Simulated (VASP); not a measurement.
# Ni (Im-3m) in VASP: a series of runs, part 2 of 2

VASP 6.6.1. Earlier steps stand in the parts before.

## Step 4: Electric field gradients, PBE, collinear spin, ferromagnetic start

This run uses another cell than the first one, of 11.00 Å³/atom, 1.042 times its volume.

The input, INCAR:

```
PREC     = Accurate       # precision mode
ENCUT    = 520            # plane-wave cutoff, eV
EDIFF    = 1E-8           # SCF threshold, eV
ISMEAR   = -1             # smearing method
SIGMA    = 0.08           # smearing width, eV
LREAL    = F              # projectors in reciprocal space
LASPH    = T              # aspherical terms in the spheres
NELM     = 150            # most SCF steps
ALGO     = Normal         # electronic algorithm
ISIF     = 2              # what is computed and relaxed
LWAVE    = F              # write WAVECAR
LCHARG   = F              # write CHGCAR
ISPIN    = 2              # spin polarisation
MAGMOM   = 1.5            # initial moments
LORBIT   = 11             # projections on sites
LMAXMIX  = 4              # l up to which the mixer works
GGA      = PE             # functional
LEFG     = T            
NBANDS   = 15             # bands
```

The input, KPOINTS:

```
Automatic mesh
0
Gamma
  18 18 18
```

The input, POSCAR:

```
Ni
1.0
   -1.4009198426      1.4009198426      1.4009198426
    1.4009198426     -1.4009198426      1.4009198426
    1.4009198426      1.4009198426     -1.4009198426
Ni
1
Direct
    0.0000000000      0.0000000000      0.0000000000
```

Potentials or basis: VASP PAW PBE potentials, release 64 (Ni).

Launch:

```bash
$ cat potpaw_PBE.64/Ni/POTCAR > POTCAR
$ mpirun -np 1 vasp_std > vasp.out
```

OUTCAR:

```text
PREC = Accurate
   ENCUT = 520
   EDIFF = 1E-8
   ISMEAR = -1
   LREAL = F
   LASPH = T
   NELM = 150
   ISIF = 2
   ISPIN = 2
   LORBIT = 11
   GGA = PE

 ion  position               nearest neighbor table
   1  0.000  0.000  0.000-

  LATTYP: Found a body centered cubic cell.
 ALAT       =     2.8018396852

  Lattice vectors:

 A1 = (  -1.4009198426,   1.4009198426,   1.4009198426)
 A2 = (   1.4009198426,  -1.4009198426,   1.4009198426)
 A3 = (   1.4009198426,   1.4009198426,  -1.4009198426)

Analysis of symmetry for initial positions (statically):
=====================================================================
 Subroutine PRICEL returns:
 Original cell was already a primitive cell.

 Routine SETGRP: Setting up the symmetry group for a
 body centered cubic supercell.

 Subroutine GETGRP returns: Found 48 space group operations
 (whereof 48 operations were pure point group operations)
 out of a pool of 48 trial point group operations.

The static configuration has the point symmetry O_h .

Analysis of symmetry for dynamics (positions and initial velocities):
=====================================================================
 Subroutine PRICEL returns:
 Original cell was already a primitive cell.

 Routine SETGRP: Setting up the symmetry group for a
 body centered cubic supercell.

 Subroutine GETGRP returns: Found 48 space group operations
 (whereof 48 operations were pure point group operations)
 out of a pool of 48 trial point group operations.

The dynamic configuration has the point symmetry O_h .

Analysis of structural, dynamic, and magnetic symmetry:
=====================================================================
 Subroutine PRICEL returns:
 Original cell was already a primitive cell.

 Routine SETGRP: Setting up the symmetry group for a
 body centered cubic supercell.

 Subroutine GETGRP returns: Found 48 space group operations
 (whereof 48 operations were pure point group operations)
 out of a pool of 48 trial point group operations.

The overall configuration has the point symmetry O_h .

 Subroutine INISYM returns: Found 48 space group operations
 (whereof 48 operations are pure point group operations),
 and found     1 'primitive' translations

----------------------------------------------------------------------------------------

                                     Primitive cell

  volume of cell :      10.9976

  direct lattice vectors                    reciprocal lattice vectors
    -1.400919843  1.400919843  1.400919843     0.000000000  0.356908357  0.356908357
     1.400919843 -1.400919843  1.400919843     0.356908357  0.000000000  0.356908357
     1.400919843  1.400919843 -1.400919843     0.356908357  0.356908357  0.000000000

  length of vectors
     2.426464345  2.426464345  2.426464345     0.504744640  0.504744640  0.504744640

  position of ions in fractional coordinates (direct lattice)
     0.000000000  0.000000000  0.000000000

  ion indices of the primitive-cell ions
   primitive index   ion index
                 1           1

----------------------------------------------------------------------------------------

 KPOINTS: Automatic mesh
[... 116 lines left out ...]

 E-fermi :   9.1078     XC(G=0): -13.1874

 val. band max:        9.1043731425   @ k =   0.3889   0.1111  -0.0000
 cond. band min:       9.1095858410   @ k =  -0.2778   0.3333   0.0556
 fundamental gap:      0.0052126985
 Fermi energy:         9.1078169855

 spin component 1

 k-point     1 :       0.0000    0.0000    0.0000
  band No.  band energies     occupation
      1       0.2858      1.00000
      2       6.8412      1.00000
      3       6.8412      1.00000
      4       6.8412      1.00000
      5       8.2177      0.99999
      6       8.2177      0.99999
      7      35.4451      0.00000
      8      35.4451      0.00000
      9      35.4451      0.00000
     10      40.2658      0.00000
     11      40.2658      0.00000
     12      41.1466      0.00000
     13      41.1466      0.00000
     14      41.1467      0.00000
[... 403 lines left out ...]
      4       8.1126      1.00000
      5       8.5410      0.99916
      6      10.3762      0.00000
      7      16.4642      0.00000
      8      25.2717      0.00000
      9      28.6184      0.00000
     10      34.4634      0.00000
     11      39.1092      0.00000
     12      42.7588      0.00000
     13      48.1935      0.00000
     14      51.8297      0.00000
     15      55.0790      0.00000

 [... further k-points ...]

 spin component 2

 k-point     1 :       0.0000    0.0000    0.0000
  band No.  band energies     occupation
      1       0.2719      1.00000
      2       7.4989      1.00000
      3       7.4990      1.00000
      4       7.4990      1.00000
      5       8.7187      0.99233
      6       8.7188      0.99233
      7      35.3425      0.00000
      8      35.3425      0.00000
      9      35.3425      0.00000
     10      40.1956      0.00000
     11      40.1956      0.00000
     12      41.3314      0.00000
     13      41.3314      0.00000
     14      41.3315      0.00000
[... 403 lines left out ...]
      4       8.6775      0.99541
      5       9.1044      0.51076
      6      10.7709      0.00000
      7      16.7393      0.00000
      8      25.3412      0.00000
      9      28.6676      0.00000
     10      34.5198      0.00000
     11      39.1837      0.00000
     12      42.7419      0.00000
     13      48.2967      0.00000
     14      51.8784      0.00000
     15      56.1325      0.00000

 [... further k-points ...]

------------------------ aborting loop because EDIFF is reached ----------------------------------------

  FORCE on cell =-STRESS in cart. coord.  units (eV):
  Direction    XX          YY          ZZ          XY          YZ          ZX
  --------------------------------------------------------------------------------------
  -------------------------------------------------------------------------------------
  Total       -0.0043499     -0.0043499     -0.0043499      0.0000000      0.0000000      0.0000000
  in kB       -0.6337117     -0.6337117     -0.6337117      0.0000000      0.0000000      0.0000000
  external PRESSURE =      -0.6337117 kB  Pullay stress =       0.0000000 kB

 VOLUME and BASIS-vectors are now :
 -----------------------------------------------------------------------------
  energy-cutoff  :      520.00
  volume of cell :       11.00
      direct lattice vectors                 reciprocal lattice vectors
    -1.400919843  1.400919843  1.400919843     0.000000000  0.356908357  0.356908357
     1.400919843 -1.400919843  1.400919843     0.356908357  0.000000000  0.356908357
     1.400919843  1.400919843 -1.400919843     0.356908357  0.356908357  0.000000000

 POSITION                                       TOTAL-FORCE (eV/Angst)
 -----------------------------------------------------------------------------------
      0.00000      0.00000      0.00000         0.000000     -0.000000     -0.000000
 -----------------------------------------------------------------------------------
    total drift:                                0.000000      0.000000      0.000000

  FREE ENERGIE OF THE ION-ELECTRON SYSTEM (eV)
  ---------------------------------------------------
  free  energy   TOTEN  =        -5.3934380920 eV

  energy  without entropy=       -5.3562667323  energy(sigma->0) =       -5.37485241

 Electric field gradients (V/A^2)
---------------------------------------------------------------------
 ion       V_xx      V_yy      V_zz      V_xy      V_xz      V_yz
---------------------------------------------------------------------
   1       0.000     0.000     0.000    -0.003    -0.003    -0.003
---------------------------------------------------------------------

 Electric field gradients after diagonalization (V/A^2)
 (convention: |V_zz| > |V_xx| > |V_yy|)
----------------------------------------------------------------------
 ion       V_xx      V_yy      V_zz     asymmetry (V_yy - V_xx)/ V_zz
----------------------------------------------------------------------
   1       0.003     0.003    -0.005       0.000
----------------------------------------------------------------------

           NMR quadrupolar parameters

 Cq : quadrupolar parameter    Cq=e*Q*V_zz/h
 eta: asymmetry parameters     (V_yy - V_xx)/ V_zz
 Q  : nuclear electric quadrupole moment in mb (millibarn)
----------------------------------------------------------------------
 ion       Cq(MHz)       eta       Q (mb)
----------------------------------------------------------------------
   1      -0.000       0.000       1.000
----------------------------------------------------------------------

 total charge

# of ion       s       p       d       tot
------------------------------------------
    1        0.487   0.480   8.328   9.295

 magnetization (x)

# of ion       s       p       d       tot
------------------------------------------
    1       -0.004  -0.017   0.582   0.561
```

It took 62 s on 1 thread of Intel Xeon 6975P-C, shared host; peak memory 0.17 GiB.

What came out:

```yaml
Free_energy: -5.3934 eV
Pressure: -0.1 GPa
Net_moment: 0.55 μB per cell
Site_moments: Ni +0.56 μB
Valence_electrons_inside_the_program's_atomic_spheres: Ni 9.29
```

Levels at points of the mesh, in eV from the Fermi level:
Spin up:
| k point | band 3 | band 4 | band 5 | band 6 | band 7 | band 8 |
| --- | --- | --- | --- | --- | --- | --- |
| (0.00, 0.00, 0.00) | -2.27 | -2.27 | -0.89 | -0.89 | 26.34 | 26.34 |
| (0.50, 0.00, 0.00) | -0.97 | -0.74 | -0.07 | 0.29 | 6.39 | 19.01 |
| (0.50, 0.50, 0.50) | -0.28 | -0.28 | -0.28 | 9.71 | 9.71 | 9.71 |
Spin down:
| k point | band 2 | band 3 | band 4 | band 5 | band 6 | band 7 | band 8 | band 9 |
| --- | --- | --- | --- | --- | --- | --- | --- | --- |
| (0.00, 0.00, 0.00) | -1.61 | -1.61 | -1.61 | -0.39 | -0.39 | 26.23 | 26.23 | 26.23 |
| (0.50, 0.00, 0.00) | -2.57 | -0.40 | -0.23 | 0.25 | 0.69 | 6.74 | 18.94 | 19.98 |
| (0.50, 0.50, 0.50) | -3.79 | 0.46 | 0.46 | 0.46 | 9.74 | 9.74 | 9.74 | 15.66 |

Caveat: without QUAD_EFG the Cq values of the log hold for a quadrupole moment of 1 mb, not for the nuclei.

## Step 5: Summary

| cell | gap on the mesh (eV) | pressure (GPa) | moment (μB) |
| --- | --- | --- | --- |
| a = 2.394 Å, angles 109.5°, 1 atom | none | 8.4 | 0.52 |
| a = 2.410 Å, angles 109.5°, 1 atom | none | 3.9 | 0.54 |
| a = 2.426 Å, angles 109.5°, 1 atom | none | -0.1 | 0.55 |

Alike in all rows: task electric field gradients; level PBE; potentials or basis VASP PAW PBE potentials, release 64 (Ni); spin collinear, ferromagnetic start; k mesh 18 × 18 × 18; cutoff (eV) 520; smearing fermi-dirac 0.08 eV.

Total energies depend on the potentials used, so only differences within one code and one set of settings carry meaning.
